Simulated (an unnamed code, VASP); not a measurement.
**SiHC: VASP beside the unnamed code**

```
Si H C
1.0
     5.46582    0.00000    0.23494
     0.00000    3.10221    0.00000
    -0.41218    0.00000    5.31372
Si H C
2 2 2
Cartesian
  2.6620 0.0000 4.8485
  2.4271 1.5511 2.1694
  0.9167 1.5511 4.0933
  4.1544 0.0000 4.6464
  2.0181 1.5511 3.9844
  2.6390 0.0000 1.3321
```

Change from the starting cell: the structure that the rattled cell fell into.

Alike in both runs: functional PBE; k mesh 6 × 10 × 6; occupations gaussian, width 0.02 eV; no spin polarisation.

The unnamed code relaxed the structure, and its values are those at the end. VASP's run is a single point on that final structure, the one shown.

|  | VASP | unnamed code |
| --- | --- | --- |
| version | VASP 6.6.1 | unnamed code |
| potentials or method | VASP PAW PBE potentials, release 64 (Si, H, C) | scalar-relativistic, plane waves, PAW |
| plane-wave cutoff (eV) | 520 | 420 |
| valence electrons in the cell | 18 | 18 |

The unnamed code gave:

- gap on the k mesh at the Fermi level (eV): 1.67
- least direct gap on the mesh (eV): 1.97
- pressure (GPa): 0.0
- rms of the force components (eV/Å): 0.002

Task: Which values does VASP return?

Result: gap on the k mesh at the Fermi level (eV): 1.66; least direct gap on the mesh (eV): 1.96; pressure (GPa): -0.1; rms of the force components (eV/Å): 0.009.

How long it took:

- unnamed code: 279 s of wall time on 1 thread of an Intel Xeon at 2.7 GHz, started by `dft run input.yaml --threads 1 --pin off --max-ram 2560MiB --backend cpu --events-out ev --progress --plain --runs-dir out`.

Each run was timed once on a host shared with other jobs, which can slow it. The unnamed code's time covers its whole relaxation, of 16 steps. The unnamed code was a development build. These times show the scale of the cost.
